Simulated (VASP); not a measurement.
# HfN (R-3m) in VASP: further runs

Runs on HfN. Level: PBEsol. Tasks: single point.

All numbers are computed with VASP 6.6.1; they aren't measurements. Logs are shortened: lines on timing, memory, paths and dates and some standing lists are left out, and cuts for length are marked.

## (1) The cell of the first run

Symmetry: R-3m, No. 166, trigonal system. The conventional cell has a = 3.273 Å, b = 3.273 Å, c = 7.456 Å, α = 90.00°, β = 90.00°, γ = 120.00°. Within 3.0 Å of Hf (site symmetry -3m) lie 6 N at 2.26 Å. N (site symmetry -3m) has 6 Hf at 2.26 Å within 3.0 Å.

## (2) Single point, PBEsol

INCAR reads:

```
SYSTEM = HfN
PREC = Accurate ; ENCUT = 520
EDIFF = 1E-6 ; ISMEAR = 0
SIGMA = 0.15 ; LREAL = .FALSE.
LASPH = .TRUE. ; NELM = 80
ALGO = Normal ; ISIF = 2
LWAVE = .FALSE. ; LCHARG = .FALSE.
GGA = PS ; NBANDS = 14
```

KPOINTS reads:

```
regular mesh
0
G
  20 20 20
  0 0 0
```

POSCAR reads:

```
HfN
1.0
   -0.1080012285      2.2063108115      2.2063108115
    2.2063108115     -0.1080012285      2.2063108115
    2.2063108115      2.2063108115     -0.1080012285
Hf N
1 1
Direct
    0.0000000000      0.0000000000      0.0000000000
    0.5000000000      0.5000000000      0.5000000000
```

Potentials or basis: VASP PAW PBE potentials, release 64 (Hf_pv, N).

Started as:

```console
$ cat potpaw_PBE.64/Hf_pv/POTCAR potpaw_PBE.64/N/POTCAR > POTCAR
$ mpirun -np 1 vasp_std > vasp.out
```

OUTCAR:

```text
SYSTEM = HfN
   PREC = Accurate
   ENCUT = 520
   EDIFF = 1E-6
   ISMEAR = 0
   LREAL = .FALSE.
   LASPH = .TRUE.
   NELM = 80
   ISIF = 2
   GGA = PS

 ion  position               nearest neighbor table
   1  0.000  0.000  0.000-   2 2.26   2 2.26   2 2.26   2 2.26   2 2.26   2 2.26
   2  0.500  0.500  0.500-   1 2.26   1 2.26   1 2.26   1 2.26   1 2.26   1 2.26

  LATTYP: Found a trigonal (rhomboedric) cell.
 ALAT       =     3.1220632696
 COS(alpha) =     0.4505091948

  Lattice vectors:

 A1 = (  -0.1080012285,   2.2063108115,   2.2063108115)
 A2 = (   2.2063108115,  -0.1080012285,   2.2063108115)
 A3 = (   2.2063108115,   2.2063108115,  -0.1080012285)

Analysis of symmetry for initial positions (statically):
=====================================================================
 Subroutine PRICEL returns:
 Original cell was already a primitive cell.

 Routine SETGRP: Setting up the symmetry group for a
 trigonal (rhombohedral) supercell.

 Subroutine GETGRP returns: Found 12 space group operations
 (whereof 12 operations were pure point group operations)
 out of a pool of 12 trial point group operations.

The static configuration has the point symmetry D_3d.

Analysis of symmetry for dynamics (positions and initial velocities):
=====================================================================
 Subroutine PRICEL returns:
 Original cell was already a primitive cell.

 Routine SETGRP: Setting up the symmetry group for a
 trigonal (rhombohedral) supercell.

 Subroutine GETGRP returns: Found 12 space group operations
 (whereof 12 operations were pure point group operations)
 out of a pool of 12 trial point group operations.

The dynamic configuration has the point symmetry D_3d.

 Subroutine INISYM returns: Found 12 space group operations
 (whereof 12 operations are pure point group operations),
 and found     1 'primitive' translations

----------------------------------------------------------------------------------------

                                     Primitive cell

  volume of cell :      23.0557

  direct lattice vectors                    reciprocal lattice vectors
    -0.108001229  2.206310811  2.206310811    -0.210626393  0.221467457  0.221467457
     2.206310811 -0.108001229  2.206310811     0.221467457 -0.210626393  0.221467457
     2.206310811  2.206310811 -0.108001229     0.221467457  0.221467457 -0.210626393

  length of vectors
     3.122063270  3.122063270  3.122063270     0.377437606  0.377437606  0.377437606

  position of ions in fractional coordinates (direct lattice)
     0.000000000  0.000000000  0.000000000
     0.500000000  0.500000000  0.500000000

  ion indices of the primitive-cell ions
   primitive index   ion index
                 1           1
                 2           2

----------------------------------------------------------------------------------------

 KPOINTS: regular mesh

Automatic generation of k-mesh.
 Grid dimensions read from file:
 generate k-points for:   20   20   20

 Generating k-lattice:

  Cartesian coordinates                     Fractional coordinates (reciprocal lattice)
    -0.010531320  0.011073373  0.011073373     0.050000000 -0.000000000 -0.000000000
     0.011073373 -0.010531320  0.011073373    -0.000000000  0.050000000 -0.000000000
     0.011073373  0.011073373 -0.010531320    -0.000000000 -0.000000000  0.050000000

  Length of vectors
     0.018871880  0.018871880  0.018871880

  Shift w.r.t. Gamma in fractional coordinates (k-lattice)
     0.000000000  0.000000000  0.000000000

 Subroutine IBZKPT returns following result:
 ===========================================

 Found    781 irreducible k-points:

 Following reciprocal coordinates:
            Coordinates               Weight
  0.000000  0.000000  0.000000      1.000000
  0.050000 -0.000000 -0.000000      6.000000
  0.100000  0.000000 -0.000000      6.000000
  0.150000  0.000000 -0.000000      6.000000
  0.200000  0.000000 -0.000000      6.000000
  0.250000 -0.000000 -0.000000      6.000000
[... 16 lines left out ...]
 -0.400000  0.050000 -0.000000     12.000000
 -0.350000  0.050000  0.000000     12.000000
 [... further k-points ...]
   k-points           NKPTS =    781   k-points in BZ     NKDIM =    781   number of bands    NBANDS=     14
   number of dos      NEDOS =    301   number of ions     NIONS =      2
   total plane-waves  NPLWV =  13824
   dimension x,y,z NGX =    24 NGY =   24 NGZ =   24
   dimension x,y,z NGXF=    48 NGYF=   48 NGZF=   48
   ions per type =               1   1
   NGX,Y,Z   is equivalent  to a cutoff of  12.78, 12.78, 12.78 a.u.
   NGXF,Y,Z  is equivalent  to a cutoff of  25.56, 25.56, 25.56 a.u.
 SYSTEM =  HfN
   PREC   = accura    normal or accurate (medium, high low for compatibility)
   ISTART =      0    job   : 0-new  1-cont  2-samecut
   ICHARG =      2    charge: 1-file 2-atom 10-const
   ISPIN  =      1    spin polarized calculation?
   LNONCOLLINEAR =      F non collinear calculations
   LSORBIT =      F    spin-orbit coupling
   LASPH  =      T    aspherical Exc in radial PAW
   ENCUT  =  520.0 eV  38.22 Ry    6.18 a.u.   5.80  5.80  5.80*2*pi/ulx,y,z
   NELM   =     80;   NELMIN=  2; NELMDL= -5     # of ELM steps
   EDIFF  = 0.1E-05   stopping-criterion for ELM
   LREAL  =      F    real-space projection
   EDIFFG = 0.1E-04   stopping-criterion for IOM
   NSW    =      0    number of steps for IOM
   IBRION =     -1    ionic relax: 0-MD 1-quasi-New 2-CG
   NFREE  =      0    steps in history (QN), initial steepest desc. (CG)
   ISIF   =      2    stress and relaxation
   ISYM   =      2    0-nonsym 1-usesym 2-fastsym
   POTIM  = 0.5000    time-step for ionic-motion
   TEBEG  =    0.0;   TEEND  =   0.0 temperature during run
   PSTRESS=    0.0 pullay stress
   NELECT =      15.0000    total number of electrons
   NUPDOWN=      -1.0000    fix difference up-down
   EMIN   =  10.00;   EMAX   =-10.00  energy-range for DOS
   EFERMI =   0.00;   METHOD = LEGACY
   ISMEAR =     0;   SIGMA  =   0.15  broadening in eV -4-tet -1-fermi 0-gaus
   EFERMI_NEDOS =   21; number of points for ismear=-14 and -15
   IALGO  =     38    algorithm
   IMIX   =      4    mixing-type and parameters
     AMIX     =   0.40;   BMIX     =  1.00
     AMIX_MAG =   1.60;   BMIX_MAG =  1.00
  volume/ion in A,a.u.               =      11.53        77.79
  Fermi-wavevector in a.u.,A,eV,Ry     =   1.418553  2.680677 27.378918  2.012294
  Thomas-Fermi vector in A             =   2.539667
   LORBIT       =      0    0 simple, 1 ext, 2 COOP (PROOUT), +10 PAW based schemes
   GGA     = PS    functional components
   LHFCALC =     F    Hartree Fock is set to
   AEXX    =    0.0000 exact exchange contribution
   IVDW    =     0    specifies the selected vdW correction
   LEPSILON=     F    determine dielectric tensor
   LRPA    =     F    only Hartree local field effects (RPA)
 non-spin polarized calculation
 Gauss-broadening in eV      SIGMA  =   0.15
  energy-cutoff  :      520.00
  volume of cell :       23.06
 maximum number of plane-waves:       636
   NGX = 11   NGY = 11   NGZ = 11

 number of electron      15.0000000 magnetization

 Free energy of the ion-electron system (eV)
  ---------------------------------------------------
  ext. energy  EPLUGINS =         0.00000000
  ---------------------------------------------------
  free energy    TOTEN  =       -22.92501330 eV

  energy without entropy =      -22.91821985  energy(sigma->0) =      -22.92161657

 E-fermi :   8.1481     XC(G=0): -12.8951

 val. band max:        8.1444191409   @ k =  -0.2000   0.1000   0.1000
 cond. band min:       8.1496266396   @ k =  -0.1500   0.0500  -0.0000
 fundamental gap:      0.0052074987
 Fermi energy:         8.1481207759

 k-point     1 :       0.0000    0.0000    0.0000
  band No.  band energies     occupation
      1     -22.8974      2.00000
      2     -22.8974      2.00000
      3     -22.8120      2.00000
      4      -9.2303      2.00000
      5       5.1239      2.00000
      6       5.1239      2.00000
      7       5.4821      2.00000
      8       7.3981      2.00000
      9       7.3981      2.00000
     10       8.3741      0.03312
     11      10.2225      0.00000
     12      10.2225      0.00000
     13      10.3150      0.00000
     14      17.8150      0.00000

 k-point     2 :       0.0500   -0.0000   -0.0000
  band No.  band energies     occupation
      1     -22.9197      2.00000
      2     -22.8985      2.00000
      3     -22.8178      2.00000
      4      -9.1726      2.00000
      5       4.8512      2.00000
      6       4.9562      2.00000
      7       5.3225      2.00000
      8       7.5010      2.00000
      9       7.5265      2.00000
     10       8.4789      0.00182
     11      10.4023      0.00000
     12      10.4115      0.00000
     13      10.4730      0.00000
     14      17.9939      0.00000

 k-point     3 :       0.1000    0.0000   -0.0000
  band No.  band energies     occupation
      1     -22.9887      2.00000
      2     -22.9017      2.00000
      3     -22.8296      2.00000
      4      -9.0039      2.00000
      5       4.1877      2.00000
      6       4.5465      2.00000
      7       4.9556      2.00000
      8       7.7589      1.99976
      9       7.7859      1.99936
     10       8.7283      0.00000
     11      10.8314      0.00000
     12      10.9316      0.00000
     13      10.9854      0.00000
     14      18.5073      0.00000

 k-point     4 :       0.1500    0.0000   -0.0000
  band No.  band energies     occupation
      1     -23.0987      2.00000
      2     -22.9066      2.00000
      3     -22.8431      2.00000
      4      -8.7376      2.00000
      5       3.3693      2.00000
      6       4.0396      2.00000
      7       4.5032      2.00000
      8       8.0825      1.46380
      9       8.1142      1.25107
     10       9.0478      0.00000
     11      11.4521      0.00000
     12      11.6823      0.00000
     13      11.7273      0.00000
     14      19.2811      0.00000

 k-point     5 :       0.2000    0.0000   -0.0000
  band No.  band energies     occupation
      1     -23.2356      2.00000
      2     -22.9128      2.00000
      3     -22.8578      2.00000
      4      -8.3935      2.00000
      5       2.5182      2.00000
      6       3.5251      2.00000
      7       4.0402      2.00000
      8       8.4089      0.01394
      9       8.5489      0.00016
     10       9.4472      0.00000
     11      12.1748      0.00000
[... 276 lines left out ...]
 k-point    22 :      -0.4500    0.0500    0.0000
  band No.  band energies     occupation
      1     -23.8149      2.00000
      2     -22.9578      2.00000
      3     -22.9253      2.00000
      4      -6.5687      2.00000
      5      -0.5973      2.00000
      6       1.9476      2.00000
      7       2.5640      2.00000
      8      10.7873      0.00000
      9      11.0149      0.00000
     10      12.1747      0.00000
     11      13.4902      0.00000
     12      16.6308      0.00000
     13      16.8758      0.00000
     14      19.7031      0.00000

 k-point    23 :      -0.4000    0.0500   -0.0000
  band No.  band energies     occupation
      1     -23.7643      2.00000
      2     -22.9592      2.00000
      3     -22.9170      2.00000
      4      -6.7551      2.00000
      5      -0.3323      2.00000
      6       2.0792      2.00000
      7       2.6429      2.00000
      8      10.3227      0.00000
      9      11.0332      0.00000
     10      11.5853      0.00000
     11      13.7410      0.00000
     12      16.0273      0.00000
     13      16.5489      0.00000
     14      19.8259      0.00000

 k-point    24 :      -0.3500    0.0500    0.0000
  band No.  band energies     occupation
      1     -23.6769      2.00000
      2     -22.9575      2.00000
      3     -22.9054      2.00000
      4      -7.0611      2.00000
      5       0.1188      2.00000
      6       2.3018      2.00000
      7       2.8107      2.00000
      8       9.7776      0.00000
      9      10.6489      0.00000
     10      11.1035      0.00000
     11      13.7616      0.00000
     12      15.2576      0.00000
     13      15.9490      0.00000
     14      20.0705      0.00000

 [... further k-points ...]

------------------------ aborting loop because EDIFF is reached ----------------------------------------

  FORCE on cell =-STRESS in cart. coord.  units (eV):
  Direction    XX          YY          ZZ          XY          YZ          ZX
  --------------------------------------------------------------------------------------
  -------------------------------------------------------------------------------------
  Total       -0.7410963     -0.7410963     -0.7410963      0.9112268      0.9112268      0.9112268
  in kB      -51.4999203    -51.4999203    -51.4999203     63.3225477     63.3225477     63.3225477
  external PRESSURE =     -51.4999203 kB  Pullay stress =       0.0000000 kB

 VOLUME and BASIS-vectors are now :
 -----------------------------------------------------------------------------
  energy-cutoff  :      520.00
  volume of cell :       23.06
      direct lattice vectors                 reciprocal lattice vectors
    -0.108001229  2.206310811  2.206310811    -0.210626393  0.221467457  0.221467457
     2.206310811 -0.108001229  2.206310811     0.221467457 -0.210626393  0.221467457
     2.206310811  2.206310811 -0.108001229     0.221467457  0.221467457 -0.210626393

 POSITION                                       TOTAL-FORCE (eV/Angst)
 -----------------------------------------------------------------------------------
      0.00000      0.00000      0.00000        -0.000000      0.000000      0.000000
      2.15231      2.15231      2.15231         0.000000     -0.000000     -0.000000
 -----------------------------------------------------------------------------------
    total drift:                                0.000000     -0.000000     -0.000000

  FREE ENERGIE OF THE ION-ELECTRON SYSTEM (eV)
  ---------------------------------------------------
  free  energy   TOTEN  =       -22.9250132951 eV

  energy  without entropy=      -22.9182198458  energy(sigma->0) =      -22.92161657
```

It took 94 s on 1 thread of AMD EPYC 9R45 (Zen 5), shared host; peak memory 0.33 GiB.

What came out:

* Free energy: -22.9250 eV
* Pressure: -5.1 GPa
* Band gap on the k mesh: zero (an odd number of electrons rules out a gap without spin polarisation)

Levels at points of the mesh, in eV from the Fermi level:
| k point | band 4 | band 5 | band 6 | band 7 | band 8 | band 9 | band 10 | band 11 |
| --- | --- | --- | --- | --- | --- | --- | --- | --- |
| (0.00, 0.00, 0.00) | -17.38 | -3.02 | -3.02 | -2.67 | -0.75 | -0.75 | 0.23 | 2.07 |
| (0.50, 0.00, 0.00) | -14.64 | -8.87 | -6.28 | -5.61 | 2.75 | 3.01 | 4.57 | 4.71 |
| (0.50, 0.50, 0.00) | -16.24 | -5.35 | -3.80 | -3.78 | -3.39 | 4.03 | 5.07 | 5.74 |
| (0.50, 0.50, 0.50) | -14.49 | -8.76 | -6.51 | -6.51 | 3.56 | 4.23 | 4.23 | 4.30 |

Caveat: the cell stands under tension; the PAW data sets were made with another functional, which shifts forces and pressure a little; spin-orbit coupling is left out, which moves the levels of the heavy elements; an odd number of electrons without spin polarisation forces a metal; a magnetic or distorted state may lie lower.

## (3) Single point, PBEsol

INCAR reads:

```
SYSTEM = HfN
PREC = Accurate
ENCUT = 520
EDIFF = 1E-6
ISMEAR = 0
SIGMA = 0.15
LREAL = .FALSE.
LASPH = .TRUE.
NELM = 60
ALGO = Normal
ISIF = 2
LWAVE = .FALSE.
LCHARG = .FALSE.
GGA = PS
NBANDS = 14
```

KPOINTS reads:

```
Automatic mesh
0
G
  20 20 20
  0 0 0
```

POSCAR reads:

```
HfN
1.0
    0.1174285524      2.3192139092      2.3192139092
    2.3192139092      0.1174285524      2.3192139092
    2.3192139092      2.3192139092      0.1174285524
Hf N
1 1
Direct
    0.0000000000      0.0000000000      0.0000000000
    0.5000000000      0.5000000000      0.5000000000
```

Potentials or basis: VASP PAW PBE potentials, release 64 (Hf_pv, N).

Started as:

```console
$ cat potpaw_PBE.64/Hf_pv/POTCAR potpaw_PBE.64/N/POTCAR > POTCAR
$ mpirun -np 1 vasp_std > vasp.out
```

Run time: 90 s. Hardware: 1 thread of AMD EPYC 9R45 (Zen 5), shared host; peak memory 0.33 GiB.

Results (log left out):

```
Free energy            : -22.9188 eV
Pressure               : -4.9 GPa
Band gap on the k mesh : zero (an odd number of electrons rules out a gap without spin polarisation)
```

Stress tensor (GPa, compression positive):
```
-4.93 -6.59 -6.59
-6.59 -4.93 -6.59
-6.59 -6.59 -4.93
```

Levels at points of the mesh, in eV from the Fermi level:
| k point | band 5 | band 6 | band 7 | band 8 | band 9 | band 10 |
| --- | --- | --- | --- | --- | --- | --- |
| (0.00, 0.00, 0.00) | -3.20 | -2.75 | -2.75 | -1.24 | 0.00 | 0.00 |
| (0.50, 0.00, 0.00) | -8.81 | -6.59 | -5.86 | 2.39 | 4.35 | 4.42 |
| (0.50, 0.50, 0.00) | -5.35 | -3.81 | -3.76 | -3.39 | 4.02 | 5.15 |
| (0.50, 0.50, 0.50) | -8.94 | -5.64 | -5.64 | 2.95 | 3.32 | 3.32 |

Caveat: the cell stands under tension; the PAW data sets were made with another functional, which shifts forces and pressure a little; spin-orbit coupling is left out, which moves the levels of the heavy elements; an odd number of electrons without spin polarisation forces a metal; a magnetic or distorted state may lie lower.
